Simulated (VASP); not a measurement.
# HfS4 (P1) in VASP: single point with PBE

Aim: the single point of HfS4 with PBE.

All numbers are computed with VASP 6.6.1; they aren't measurements. Logs are shortened: lines on timing, memory, paths and dates and some standing lists are left out, and cuts for length are marked.

**1. The cell of the first run**

The typed cell holds 10 atoms: a = 5.784 Å, b = 5.784 Å, c = 6.045 Å, α = 90.00°, β = 90.00°, γ = 90.00°.

**2. Single point, PBE**

INCAR reads:

```
ALGO     = Normal         # electronic algorithm
EDIFF    = 1E-6           # SCF threshold, eV
ENCUT    = 400            # plane-wave cutoff, eV
GGA      = PE             # functional
GGA_COMPAT= False        
ISIF     = 2              # what is computed and relaxed
ISMEAR   = 1              # smearing method
ISYM     = 0            
LASPH    = True           # aspherical terms in the spheres
LCHARG   = True           # write CHGCAR
LELF     = True           # ELF
LREAL    = False          # projectors in reciprocal space
LVHAR    = True         
LWAVE    = False          # write WAVECAR
NBANDS   = 45             # bands
NELM     = 120            # most SCF steps
PREC     = Accurate       # precision mode
SIGMA    = 0.15           # smearing width, eV
```

KPOINTS reads:

```
k-points
0
Gamma
  3 3 3
```

POSCAR reads:

```
HfS4
1.0
    5.7835760000      0.0000000000      0.0000000000
    0.0000000000      5.7835760000      0.0000000000
    0.0000000000      0.0000000000      6.0454970000
Hf S
2 8
Direct
    0.0046637236     -0.0043571659      0.2226531582
   -0.0034551288      0.0006810665      0.7242967782
    0.1248139559      0.3399014727     -0.0017899273
    0.6544969756      0.1286525845      0.0095429706
    0.8510061941      0.6935804077      0.0037275678
    0.3620877464      0.8616305898     -0.0212893994
    0.8789302674      0.3226464042      0.4985328750
    0.3422673101      0.1391137594      0.5085939171
    0.1419175610      0.6843677683      0.4833285005
    0.6528211957      0.8657145683      0.5034485998
```

Potentials or basis: VASP PAW PBE potentials, release 64 (Hf_pv, S).

Launch:

```console
$ cat potpaw_PBE.64/Hf_pv/POTCAR potpaw_PBE.64/S/POTCAR > POTCAR
$ mpirun -np 1 vasp_std > vasp.out
```

OUTCAR:

```text
EDIFF = 1E-6
   ENCUT = 400
   GGA = PE
   ISIF = 2
   ISMEAR = 1
   ISYM = 0
   LASPH = True
   LREAL = False
   NELM = 120
   PREC = Accurate

 ion  position               nearest neighbor table
   1  0.005  0.996  0.223-   5 2.37   3 2.51   4 2.52   9 2.52   7 2.62   6 2.65   8 2.74  10 2.75
                             2 3.01   2 3.03
   2  0.997  0.001  0.724-   7 2.41   9 2.49   8 2.52  10 2.52   5 2.59   3 2.67   4 2.73   6 2.74
                             1 3.01   1 3.03
   3  0.125  0.340  0.998-   1 2.51   5 2.59   2 2.67
   4  0.654  0.129  0.010-   6 2.30   1 2.52   2 2.73   5 2.76
   5  0.851  0.694  0.004-   1 2.37   3 2.59   2 2.59   4 2.76
   6  0.362  0.862  0.979-   4 2.30   1 2.65   2 2.74
   7  0.879  0.323  0.499-   2 2.41   9 2.59   1 2.62
   8  0.342  0.139  0.509-  10 2.39   2 2.52   1 2.74
   9  0.142  0.684  0.483-   2 2.49   1 2.52   7 2.59
  10  0.653  0.866  0.503-   8 2.39   2 2.52   1 2.75

IMPORTANT INFORMATION: All symmetrisations will be switched off!
NOSYMM: (Re-)initialisation of all symmetry stuff for point group C_1.

----------------------------------------------------------------------------------------

                                     Primitive cell

  volume of cell :     202.2204

  direct lattice vectors                    reciprocal lattice vectors
     5.783576000  0.000000000  0.000000000     0.172903408  0.000000000  0.000000000
     0.000000000  5.783576000  0.000000000     0.000000000  0.172903408  0.000000000
     0.000000000  0.000000000  6.045497000     0.000000000  0.000000000  0.165412372

  length of vectors
     5.783576000  5.783576000  6.045497000     0.172903408  0.172903408  0.165412372

  position of ions in fractional coordinates (direct lattice)
     0.004663724  0.995642834  0.222653158
     0.996544871  0.000681067  0.724296778
     0.124813956  0.339901473  0.998210073
     0.654496976  0.128652585  0.009542971
     0.851006194  0.693580408  0.003727568
     0.362087746  0.861630590  0.978710601
     0.878930267  0.322646404  0.498532875
     0.342267310  0.139113759  0.508593917
     0.141917561  0.684367768  0.483328501
     0.652821196  0.865714568  0.503448600

  ion indices of the primitive-cell ions
   primitive index   ion index
                 1           1
                 2           2
                 3           3
                 4           4
                 5           5
                 6           6
                 7           7
                 8           8
                 9           9
                10          10

----------------------------------------------------------------------------------------

 KPOINTS: k-points

Automatic generation of k-mesh.
 Grid dimensions read from file:
 generate k-points for:    3    3    3

 Generating k-lattice:

  Cartesian coordinates                     Fractional coordinates (reciprocal lattice)
     0.057634469  0.000000000  0.000000000     0.333333333  0.000000000  0.000000000
     0.000000000  0.057634469  0.000000000     0.000000000  0.333333333  0.000000000
     0.000000000  0.000000000  0.055137457     0.000000000  0.000000000  0.333333333

  Length of vectors
     0.057634469  0.057634469  0.055137457

  Shift w.r.t. Gamma in fractional coordinates (k-lattice)
     0.000000000  0.000000000  0.000000000

 Subroutine IBZKPT returns following result:
 ===========================================

 Found     14 irreducible k-points:

 Following reciprocal coordinates:
            Coordinates               Weight
  0.000000  0.000000  0.000000      1.000000
  0.333333  0.000000  0.000000      2.000000
  0.000000  0.333333  0.000000      2.000000
  0.333333  0.333333  0.000000      2.000000
 -0.333333  0.333333  0.000000      2.000000
  0.000000  0.000000  0.333333      2.000000
  0.333333  0.000000  0.333333      2.000000
  0.000000  0.333333  0.333333      2.000000
 -0.333333  0.000000  0.333333      2.000000
  0.000000 -0.333333  0.333333      2.000000
  0.333333  0.333333  0.333333      2.000000
 -0.333333  0.333333  0.333333      2.000000
 -0.333333 -0.333333  0.333333      2.000000
  0.333333 -0.333333  0.333333      2.000000
   k-points           NKPTS =     14   k-points in BZ     NKDIM =     14   number of bands    NBANDS=     45
   number of dos      NEDOS =    301   number of ions     NIONS =     10
   total plane-waves  NPLWV =  64000
   dimension x,y,z NGX =    40 NGY =   40 NGZ =   40
   dimension x,y,z NGXF=    80 NGYF=   80 NGZF=   80
   ions per type =               2   8
   NGX,Y,Z   is equivalent  to a cutoff of  11.50, 11.50, 11.00 a.u.
   NGXF,Y,Z  is equivalent  to a cutoff of  23.00, 23.00, 22.00 a.u.
 SYSTEM =  unknown system
   PREC   = accura    normal or accurate (medium, high low for compatibility)
   ISTART =      0    job   : 0-new  1-cont  2-samecut
   ICHARG =      2    charge: 1-file 2-atom 10-const
   ISPIN  =      1    spin polarized calculation?
   LNONCOLLINEAR =      F non collinear calculations
   LSORBIT =      F    spin-orbit coupling
   LASPH  =      T    aspherical Exc in radial PAW
   ENCUT  =  400.0 eV  29.40 Ry    5.42 a.u.   9.43  9.43  9.86*2*pi/ulx,y,z
   NELM   =    120;   NELMIN=  2; NELMDL= -5     # of ELM steps
   EDIFF  = 0.1E-05   stopping-criterion for ELM
   LREAL  =      F    real-space projection
   EDIFFG = 0.1E-04   stopping-criterion for IOM
   NSW    =      0    number of steps for IOM
   IBRION =     -1    ionic relax: 0-MD 1-quasi-New 2-CG
   NFREE  =      0    steps in history (QN), initial steepest desc. (CG)
   ISIF   =      2    stress and relaxation
   ISYM   =      0    0-nonsym 1-usesym 2-fastsym
   POTIM  = 0.5000    time-step for ionic-motion
   TEBEG  =    0.0;   TEEND  =   0.0 temperature during run
   PSTRESS=    0.0 pullay stress
   NELECT =      68.0000    total number of electrons
   NUPDOWN=      -1.0000    fix difference up-down
   EMIN   =  10.00;   EMAX   =-10.00  energy-range for DOS
   EFERMI =   0.00;   METHOD = LEGACY
   ISMEAR =     1;   SIGMA  =   0.15  broadening in eV -4-tet -1-fermi 0-gaus
   EFERMI_NEDOS =   21; number of points for ismear=-14 and -15
   IALGO  =     38    algorithm
   IMIX   =      4    mixing-type and parameters
     AMIX     =   0.40;   BMIX     =  1.00
     AMIX_MAG =   1.60;   BMIX_MAG =  1.00
  volume/ion in A,a.u.               =      20.22       136.47
  Fermi-wavevector in a.u.,A,eV,Ry     =   1.138421  2.151303 17.633178  1.296002
  Thomas-Fermi vector in A             =   2.275125
   LORBIT       =      0    0 simple, 1 ext, 2 COOP (PROOUT), +10 PAW based schemes
   GGA     = PE    functional components
   LHFCALC =     F    Hartree Fock is set to
   AEXX    =    0.0000 exact exchange contribution
   IVDW    =     0    specifies the selected vdW correction
   LEPSILON=     F    determine dielectric tensor
   LRPA    =     F    only Hartree local field effects (RPA)
 non-spin polarized calculation
 Methfessel and Paxton  Order N= 1 SIGMA  =   0.15
  energy-cutoff  :      400.00
  volume of cell :      202.22
 maximum number of plane-waves:      3703
 NGX is ok and might be reduce to    40
   NGX = 19   NGY = 19   NGZ = 19

 number of electron      67.9999997 magnetization

 Free energy of the ion-electron system (eV)
  ---------------------------------------------------
  ext. energy  EPLUGINS =         0.00000000
  ---------------------------------------------------
  free energy    TOTEN  =       -58.36631735 eV

  energy without entropy =      -58.35916037  energy(sigma->0) =      -58.36393169

 E-fermi :   4.2737     XC(G=0):  -9.8958

 val. band max:        4.2415031271   @ k =   0.0000   0.0000   0.3333
 cond. band min:       4.2775782352   @ k =  -0.3333   0.3333   0.0000
 fundamental gap:      0.0360751081
 Fermi energy:         4.2737239494

 k-point     1 :       0.0000    0.0000    0.0000
  band No.  band energies     occupation
      1     -26.4500      2.00000
      2     -25.9466      2.00000
      3     -25.9418      2.00000
      4     -25.8336      2.00000
      5     -25.8274      2.00000
      6     -25.6987      2.00000
[... 37 lines left out ...]
     44       8.7972      0.00000
     45       9.3076      0.00000

 k-point     2 :       0.3333    0.0000    0.0000
  band No.  band energies     occupation
      1     -26.4498      2.00000
      2     -25.9469      2.00000
      3     -25.9422      2.00000
      4     -25.8339      2.00000
      5     -25.8274      2.00000
      6     -25.6987      2.00000
[... 37 lines left out ...]
     44       9.3380      0.00000
     45       9.4443      0.00000

 k-point     3 :       0.0000    0.3333    0.0000
  band No.  band energies     occupation
      1     -26.4498      2.00000
      2     -25.9471      2.00000
      3     -25.9420      2.00000
      4     -25.8336      2.00000
      5     -25.8276      2.00000
      6     -25.6987      2.00000
[... 37 lines left out ...]
     44       9.0422      0.00000
     45       9.3161      0.00000

 k-point     4 :       0.3333    0.3333    0.0000
  band No.  band energies     occupation
      1     -26.4497      2.00000
      2     -25.9474      2.00000
      3     -25.9426      2.00000
      4     -25.8339      2.00000
      5     -25.8277      2.00000
      6     -25.6987      2.00000
[... 421 lines left out ...]
     44       9.1442      0.00000
     45       9.3103      0.00000

 k-point    13 :      -0.3333   -0.3333    0.3333
  band No.  band energies     occupation
      1     -26.2732      2.00000
      2     -25.9295      2.00000
      3     -25.9161      2.00000
      4     -25.8962      2.00000
      5     -25.8599      2.00000
      6     -25.8444      2.00000
[... 37 lines left out ...]
     44       9.0674      0.00000
     45       9.2179      0.00000

 k-point    14 :       0.3333   -0.3333    0.3333
  band No.  band energies     occupation
      1     -26.2731      2.00000
      2     -25.9297      2.00000
      3     -25.9161      2.00000
      4     -25.8960      2.00000
      5     -25.8599      2.00000
      6     -25.8444      2.00000
[... 37 lines left out ...]
     44       9.1315      0.00000
     45       9.2655      0.00000

------------------------ aborting loop because EDIFF is reached ----------------------------------------

  FORCE on cell =-STRESS in cart. coord.  units (eV):
  Direction    XX          YY          ZZ          XY          YZ          ZX
  --------------------------------------------------------------------------------------
  -------------------------------------------------------------------------------------
  Total       -3.8583207     -2.6064844     19.6680419      0.3324439     -1.3517374      1.7932393
  in kB      -30.5691949    -20.6509868    155.8284688      2.6339289    -10.7097176     14.2077047
  external PRESSURE =      34.8694290 kB  Pullay stress =       0.0000000 kB

 VOLUME and BASIS-vectors are now :
 -----------------------------------------------------------------------------
  energy-cutoff  :      400.00
  volume of cell :      202.22
      direct lattice vectors                 reciprocal lattice vectors
     5.783576000  0.000000000  0.000000000     0.172903408  0.000000000  0.000000000
     0.000000000  5.783576000  0.000000000     0.000000000  0.172903408  0.000000000
     0.000000000  0.000000000  6.045497000     0.000000000  0.000000000  0.165412372

 POSITION                                       TOTAL-FORCE (eV/Angst)
 -----------------------------------------------------------------------------------
      0.02697      5.75838      1.34605         0.823327      1.115902      1.083226
      5.76359      0.00394      4.37873         0.386894      0.052484      1.142842
      0.72187      1.96585      6.03468        -0.516697      0.798742     -0.156806
      3.78533      0.74407      0.05769        -1.130442     -0.629821     -0.711123
      4.92186      4.01138      0.02253         0.346129     -2.466474     -0.822300
      2.09416      4.98331      5.91679         0.121786      1.006404      0.630636
      5.08336      1.86605      3.01388         0.104255      1.807181     -0.635486
      1.97953      0.80458      3.07470         1.119388     -0.958279     -0.656401
      0.82079      3.95809      2.92196        -0.424020     -1.682245      0.387568
      3.77564      5.00693      3.04360        -0.830620      0.956105     -0.262156
 -----------------------------------------------------------------------------------
    total drift:                                0.000396      0.000387      0.000219

  FREE ENERGIE OF THE ION-ELECTRON SYSTEM (eV)
  ---------------------------------------------------
  free  energy   TOTEN  =       -58.3663173471 eV

  energy  without entropy=      -58.3591603724  energy(sigma->0) =      -58.36393169
```

Wall time 2.2 min (1 thread of Intel Xeon 8481C, shared host); peak memory 0.26 GiB.

What came out:

* Free energy: -58.3663 eV
* Pressure: 3.5 GPa
* Largest force: 2.623 eV/Å
* Band gap on the k mesh: zero (bands 34 and 35 overlap by 0.27 eV)

Forces in eV/Å, atoms in the order of the input:
```
Hf   0.823  1.116  1.083
Hf   0.387  0.052  1.143
S   -0.517  0.799 -0.157
S   -1.130 -0.630 -0.711
S    0.346 -2.466 -0.822
S    0.122  1.006  0.631
S    0.104  1.807 -0.635
S    1.119 -0.958 -0.656
S   -0.424 -1.682  0.388
S   -0.831  0.956 -0.262
```

Levels at points of the mesh, in eV from the Fermi level:
| k point | band 31 | band 32 | band 33 | band 34 | band 35 | band 36 | band 37 | band 38 |
| --- | --- | --- | --- | --- | --- | --- | --- | --- |
| (0.00, 0.00, 0.00) | -0.90 | -0.77 | -0.61 | 0.28 | 0.66 | 1.38 | 1.71 | 1.95 |

Caveat: the k points lie up to 0.36 Å⁻¹ apart; spin-orbit coupling is left out, which moves the levels of the heavy elements; forces of over 1 eV/Å act on the atoms, so gaps and moduli don't describe the material at rest.

The gap in the log of VASP goes by the Fermi energy; the results here count the filled bands.